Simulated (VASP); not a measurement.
Input of a VASP 6.6.1 run:

The input INCAR:

```
SYSTEM = Br
PREC = Accurate
ENCUT = 500
EDIFF = 1E-6
ISMEAR = -1
SIGMA = 0.1
LREAL = .False.
LASPH = .True.
NELM = 120
ALGO = Normal
ISIF = 2
LWAVE = .False.
LCHARG = .True.
GGA = CA
LELF = .True.
LVHAR = .True.
NBANDS = 10
GGA_COMPAT = .False.
```

The input KPOINTS:

```
Automatic mesh
0
Gamma
  16 16 16
  0 0 0
```

POSCAR

```
Br
1.0
   -1.6127465907      1.6127465907      1.6127465907
    1.6127465907     -1.6127465907      1.6127465907
    1.6127465907      1.6127465907     -1.6127465907
Br
1
Direct
    0.0000000000      0.0000000000      0.0000000000
```

Potentials or basis: VASP PAW LDA potentials, release 64 (Br).

Command:

```sh
$ cat potpaw_LDA.64/Br/POTCAR > POTCAR
$ mpirun -np 1 vasp_std > vasp.out
```

(1) Estimate the pressure.

(2) Predict the band gap on the k mesh.

Answers

(1) 35.4 GPa.

(2) zero (an odd number of electrons rules out a gap without spin polarisation).

Caveat: the cell stands under pressure; an odd number of electrons without spin polarisation forces a metal; a magnetic or distorted state may lie lower.

The LDA single point behind this needed 7.7 s on one MPI rank of Intel Xeon 8481C. The host was shared, so the time is rough.
